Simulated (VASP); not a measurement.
# AlCo (WC type) (P-6m2) in VASP: a series of runs

Runs on AlCo (WC type). Level: PBE. Tasks: relaxation of cell and atoms.

Everything below comes from runs of VASP 6.6.1. Logs are shortened: lines on timing, memory, paths and dates and some standing lists are left out, and cuts for length are marked.

### 1 The cell of the first run

Symmetry: P-6m2, No. 187, hexagonal system. Conventional cell: a = 2.729 Å, b = 2.729 Å, c = 3.788 Å, α = 90.00°, β = 90.00°, γ = 120.00°. Co (site symmetry -6m2) has 6 Al at 2.46 Å and 6 Co at 2.73 Å within 3.3 Å. Within 3.3 Å of Al (site symmetry -6m2) lie 6 Co at 2.46 Å and 6 Al at 2.73 Å.

### 2 Relaxation of cell and atoms, PBE, target pressure 0.03 GPa, at which the enthalpy is minimised

File INCAR:

```
SYSTEM = AlCo
ALGO = Normal
EDIFF = 1E-6
EDIFFG = -0.005
ENCUT = 600
GGA = PE
IBRION = 2
ISIF = 3
ISMEAR = -1
LASPH = .TRUE.
LCHARG = .FALSE.
LREAL = .FALSE.
LWAVE = .FALSE.
NELM = 100
NSW = 32
PREC = Accurate
PSTRESS = 0.3
SIGMA = 0.1
```

File KPOINTS:

```
k-points
0
G
  14 14 12
  0 0 0
```

File POSCAR:

```
AlCo
1.0
    2.7289884087      0.0000000000      0.0000000000
   -1.3644942044      2.3633732886      0.0000000000
    0.0000000000      0.0000000000      3.7883646673
Co Al
1 1
Direct
    0.0000000000      0.0000000000      0.0000000000
    0.3333333333      0.6666666667      0.5000000000
```

Potentials or basis: VASP PAW PBE potentials, release 64 (Co, Al).

The run is started by

```sh
cat potpaw_PBE.64/Co/POTCAR potpaw_PBE.64/Al/POTCAR > POTCAR
mpirun -np 1 vasp_std > vasp.out
```

OUTCAR:

```text
SYSTEM = AlCo
   EDIFF = 1E-6
   EDIFFG = -0.005
   ENCUT = 600
   GGA = PE
   IBRION = 2
   ISIF = 3
   ISMEAR = -1
   LASPH = .TRUE.
   LREAL = .FALSE.
   NELM = 100
   NSW = 32
   PREC = Accurate
   PSTRESS = 0.3

 ion  position               nearest neighbor table
   1  0.000  0.000  0.000-   2 2.46   2 2.46   2 2.46   2 2.46   2 2.46   2 2.46
   2  0.333  0.667  0.500-   1 2.46   1 2.46   1 2.46   1 2.46   1 2.46   1 2.46

  LATTYP: Found a hexagonal cell.
 ALAT       =     2.7289884087
 C/A-ratio  =     1.3881937553

  Lattice vectors:

 A1 = (   2.7289884087,   0.0000000000,   0.0000000000)
 A2 = (  -1.3644942044,   2.3633732886,   0.0000000000)
 A3 = (   0.0000000000,   0.0000000000,   3.7883646673)

Analysis of symmetry for initial positions (statically):
=====================================================================
 Subroutine PRICEL returns:
 Original cell was already a primitive cell.

 Routine SETGRP: Setting up the symmetry group for a
 hexagonal supercell.

 Subroutine GETGRP returns: Found 12 space group operations
 (whereof 12 operations were pure point group operations)
 out of a pool of 24 trial point group operations.

The static configuration has the point symmetry D_3h.

Analysis of symmetry for dynamics (positions and initial velocities):
=====================================================================
 Subroutine PRICEL returns:
 Original cell was already a primitive cell.

 Routine SETGRP: Setting up the symmetry group for a
 hexagonal supercell.

 Subroutine GETGRP returns: Found 12 space group operations
 (whereof 12 operations were pure point group operations)
 out of a pool of 24 trial point group operations.

The dynamic configuration has the point symmetry D_3h.

 Subroutine INISYM returns: Found 12 space group operations
 (whereof 12 operations are pure point group operations),
 and found     1 'primitive' translations

----------------------------------------------------------------------------------------

                                     Primitive cell

  volume of cell :      24.4335

  direct lattice vectors                    reciprocal lattice vectors
     2.728988409  0.000000000  0.000000000     0.366436148  0.211562009  0.000000000
    -1.364494204  2.363373289  0.000000000     0.000000000  0.423124017  0.000000000
     0.000000000  0.000000000  3.788364667     0.000000000  0.000000000  0.263966140

  length of vectors
     2.728988409  2.728988409  3.788364667     0.423124017  0.423124017  0.263966140

  position of ions in fractional coordinates (direct lattice)
     0.000000000  0.000000000  0.000000000
     0.333333333  0.666666667  0.500000000

  ion indices of the primitive-cell ions
   primitive index   ion index
                 1           1
                 2           2

----------------------------------------------------------------------------------------

 KPOINTS: k-points

Automatic generation of k-mesh.
 Grid dimensions read from file:
 generate k-points for:   14   14   12

 Generating k-lattice:

  Cartesian coordinates                     Fractional coordinates (reciprocal lattice)
     0.026174011  0.015111572  0.000000000     0.071428571  0.000000000  0.000000000
     0.000000000  0.030223144  0.000000000     0.000000000  0.071428571  0.000000000
     0.000000000  0.000000000  0.021997178     0.000000000  0.000000000  0.083333333

  Length of vectors
     0.030223144  0.030223144  0.021997178

  Shift w.r.t. Gamma in fractional coordinates (k-lattice)
     0.000000000  0.000000000  0.000000000

 Subroutine IBZKPT returns following result:
 ===========================================

 Found    168 irreducible k-points:

 Following reciprocal coordinates:
            Coordinates               Weight
  0.000000  0.000000  0.000000      1.000000
  0.071429  0.000000  0.000000      6.000000
  0.142857  0.000000  0.000000      6.000000
  0.214286  0.000000  0.000000      6.000000
  0.285714 -0.000000  0.000000      6.000000
  0.357143  0.000000  0.000000      6.000000
[... 16 lines left out ...]
  0.285714  0.285714  0.000000      6.000000
  0.357143  0.285714  0.000000      6.000000
 [... further k-points ...]
   k-points           NKPTS =    168   k-points in BZ     NKDIM =    168   number of bands    NBANDS=     10
   number of dos      NEDOS =    301   number of ions     NIONS =      2
   total plane-waves  NPLWV =  17280
   dimension x,y,z NGX =    24 NGY =   24 NGZ =   30
   dimension x,y,z NGXF=    48 NGYF=   48 NGZF=   60
   ions per type =               1   1
   NGX,Y,Z   is equivalent  to a cutoff of  14.62, 14.62, 13.16 a.u.
   NGXF,Y,Z  is equivalent  to a cutoff of  29.24, 29.24, 26.33 a.u.
 SYSTEM =  AlCo
   PREC   = accura    normal or accurate (medium, high low for compatibility)
   ISTART =      0    job   : 0-new  1-cont  2-samecut
   ICHARG =      2    charge: 1-file 2-atom 10-const
   ISPIN  =      1    spin polarized calculation?
   LNONCOLLINEAR =      F non collinear calculations
   LSORBIT =      F    spin-orbit coupling
   LASPH  =      T    aspherical Exc in radial PAW
   ENCUT  =  600.0 eV  44.10 Ry    6.64 a.u.   5.45  5.45  7.57*2*pi/ulx,y,z
   NELM   =    100;   NELMIN=  2; NELMDL= -5     # of ELM steps
   EDIFF  = 0.1E-05   stopping-criterion for ELM
   LREAL  =      F    real-space projection
   EDIFFG = -.5E-02   stopping-criterion for IOM
   NSW    =     32    number of steps for IOM
   IBRION =      2    ionic relax: 0-MD 1-quasi-New 2-CG
   NFREE  =      1    steps in history (QN), initial steepest desc. (CG)
   ISIF   =      3    stress and relaxation
   ISYM   =      2    0-nonsym 1-usesym 2-fastsym
   POTIM  = 0.5000    time-step for ionic-motion
   TEBEG  =    0.0;   TEEND  =   0.0 temperature during run
   PSTRESS=    0.3 pullay stress
   NELECT =      12.0000    total number of electrons
   NUPDOWN=      -1.0000    fix difference up-down
   EMIN   =  10.00;   EMAX   =-10.00  energy-range for DOS
   EFERMI =   0.00;   METHOD = LEGACY
   ISMEAR =    -1;   SIGMA  =   0.10  broadening in eV -4-tet -1-fermi 0-gaus
   EFERMI_NEDOS =   21; number of points for ismear=-14 and -15
   IALGO  =     38    algorithm
   IMIX   =      4    mixing-type and parameters
     AMIX     =   0.40;   BMIX     =  1.00
     AMIX_MAG =   1.60;   BMIX_MAG =  1.00
  volume/ion in A,a.u.               =      12.22        82.44
  Fermi-wavevector in a.u.,A,eV,Ry     =   1.291636  2.440837 22.698903  1.668322
  Thomas-Fermi vector in A             =   2.423393
   LORBIT       =      0    0 simple, 1 ext, 2 COOP (PROOUT), +10 PAW based schemes
   GGA     = PE    functional components
   LHFCALC =     F    Hartree Fock is set to
   AEXX    =    0.0000 exact exchange contribution
   IVDW    =     0    specifies the selected vdW correction
   LEPSILON=     F    determine dielectric tensor
   LRPA    =     F    only Hartree local field effects (RPA)
 conjugate gradient relaxation of ions
 non-spin polarized calculation
  energy-cutoff  :      600.00
  volume of cell :       24.43
 maximum number of plane-waves:       849
 NGX is ok and might be reduce to    24
   NGX = 11   NGY = 11   NGZ = 15

--------------------------------------- Ionic step        1  -------------------------------------------

 number of electron      12.0000001 magnetization

 Free energy of the ion-electron system (eV)
  ---------------------------------------------------
  ext. energy  EPLUGINS =         0.00000000
  ---------------------------------------------------
  free energy    TOTEN  =       -11.45965381 eV

  energy without entropy =      -11.39619677  energy(sigma->0) =      -11.42792529

------------------------ aborting loop because EDIFF is reached ----------------------------------------

  FORCE on cell =-STRESS in cart. coord.  units (eV):
  Direction    XX          YY          ZZ          XY          YZ          ZX
  --------------------------------------------------------------------------------------
  -------------------------------------------------------------------------------------
  Total        0.0535121      0.0535121     -0.0068913     -0.0000000      0.0000000      0.0000000
  in kB        3.5089498      3.5089498     -0.4518834     -0.0000000      0.0000000      0.0000000
  external PRESSURE =       1.8886721 kB  Pullay stress =       0.3000000 kB

 VOLUME and BASIS-vectors are now :
 -----------------------------------------------------------------------------
  energy-cutoff  :      600.00
  volume of cell :       24.43
      direct lattice vectors                 reciprocal lattice vectors
     2.728988409  0.000000000  0.000000000     0.366436148  0.211562009  0.000000000
    -1.364494204  2.363373289  0.000000000     0.000000000  0.423124017  0.000000000
     0.000000000  0.000000000  3.788364667     0.000000000  0.000000000  0.263966140
[... 160 lines left out ...]
  FREE ENERGIE OF THE ION-ELECTRON SYSTEM (eV)
  ---------------------------------------------------
  free  energy   TOTEN  =       -11.4596957985 eV

  energy  without entropy=      -11.3961722743  energy(sigma->0) =      -11.42793404

  enthalpy is  TOTEN    =       -11.4551177915 eV   P V=        0.0045780070

--------------------------------------- Ionic step        6  -------------------------------------------

 number of electron      12.0000001 magnetization

 Free energy of the ion-electron system (eV)
  ---------------------------------------------------
  ext. energy  EPLUGINS =         0.00000000
  ---------------------------------------------------
  free energy    TOTEN  =       -11.45970189 eV

  energy without entropy =      -11.39623420  energy(sigma->0) =      -11.42796804

 E-fermi :   9.6651     XC(G=0): -11.9999

 val. band max:        9.6632209825   @ k =   0.2857   0.1429   0.2500
 cond. band min:       9.6752062435   @ k =   0.2143   0.2143   0.2500
 fundamental gap:      0.0119852610
 Fermi energy:         9.6651368720

 k-point     1 :       0.0000    0.0000    0.0000
  band No.  band energies     occupation
      1      -1.0098      2.00000
      2       6.5066      2.00000
      3       8.3632      2.00000
      4       8.3632      2.00000
      5       8.6428      1.99993
      6       9.1369      1.98989
      7       9.1369      1.98989
      8      13.6150      0.00000
      9      22.8403      0.00000
     10      22.8403      0.00000

 k-point     2 :       0.0714    0.0000    0.0000
  band No.  band energies     occupation
      1      -0.8726      2.00000
      2       6.5860      2.00000
      3       8.2928      2.00000
      4       8.3047      2.00000
      5       8.4228      1.99999
      6       9.1192      1.99152
      7       9.5963      1.33107
      8      13.6565      0.00000
      9      21.1763      0.00000
     10      22.0094      0.00000
[... 274 lines left out ...]
 k-point    24 :       0.3571    0.2857    0.0000
  band No.  band energies     occupation
      1       5.7279      2.00000
      2       6.3034      2.00000
      3       6.8124      2.00000
      4       7.5083      2.00000
      5       7.9110      2.00000
      6      10.0163      0.05798
      7      11.0251      0.00000
      8      11.4931      0.00000
      9      16.9085      0.00000
     10      18.7944      0.00000

 [... further k-points ...]

------------------------ aborting loop because EDIFF is reached ----------------------------------------

  FORCE on cell =-STRESS in cart. coord.  units (eV):
  Direction    XX          YY          ZZ          XY          YZ          ZX
  --------------------------------------------------------------------------------------
  -------------------------------------------------------------------------------------
  Total       -0.0005320     -0.0005320     -0.0032912      0.0000000      0.0000000     -0.0000000
  in kB       -0.0348862     -0.0348862     -0.2158212      0.0000000      0.0000000     -0.0000000
  external PRESSURE =      -0.3951979 kB  Pullay stress =       0.3000000 kB

 VOLUME and BASIS-vectors are now :
 -----------------------------------------------------------------------------
  energy-cutoff  :      600.00
  volume of cell :       24.43
      direct lattice vectors                 reciprocal lattice vectors
     2.730915893 -0.000000000  0.000000000     0.366177517  0.211412688 -0.000000000
    -1.365457947  2.365042539 -0.000000000     0.000000000  0.422825376 -0.000000000
     0.000000000 -0.000000000  3.782893968    -0.000000000 -0.000000000  0.264347880

 POSITION                                       TOTAL-FORCE (eV/Angst)
 -----------------------------------------------------------------------------------
      2.73092     -0.00000      0.00000         0.000000      0.000000      0.000000
     -0.00000      1.57670      1.89145        -0.000000     -0.000000     -0.000000
 -----------------------------------------------------------------------------------
    total drift:                                0.000000     -0.000000     -0.000000

  FREE ENERGIE OF THE ION-ELECTRON SYSTEM (eV)
  ---------------------------------------------------
  free  energy   TOTEN  =       -11.4597018859 eV

  energy  without entropy=      -11.3962341992  energy(sigma->0) =      -11.42796804

  enthalpy is  TOTEN    =       -11.4551269804 eV   P V=        0.0045749054

 reached required accuracy - stopping structural energy minimisation
```

It took 81 s on 1 thread of AMD EPYC 9R45 (Zen 5), shared host; peak memory 0.17 GiB.

Results:

```
Free energy                                                : -11.4597 eV
Energy change on relaxing (the run minimises the enthalpy) : -0.0 meV/atom
Ionic steps                                                : 6
Pressure after relaxing                                    : 0.0 GPa
Band gap on the k mesh                                     : zero (bands 6 and 7 overlap by 1.57 eV)
```

Final structure:
```
CELL_PARAMETERS angstrom
2.73092 0.00000 0.00000
-1.36546 2.36504 0.00000
0.00000 0.00000 3.78289
ATOMIC_POSITIONS crystal
Co 0.00000 0.00000 0.00000
Al 0.33333 0.66667 0.50000
```

Caveat: the cell is relaxed towards a set pressure, so the run minimises the enthalpy, not the energy; the run has no spin polarisation. Spin polarisation is off, so any magnetic state and its effect on volume and gap are missing.

[end of part 1 of 2]
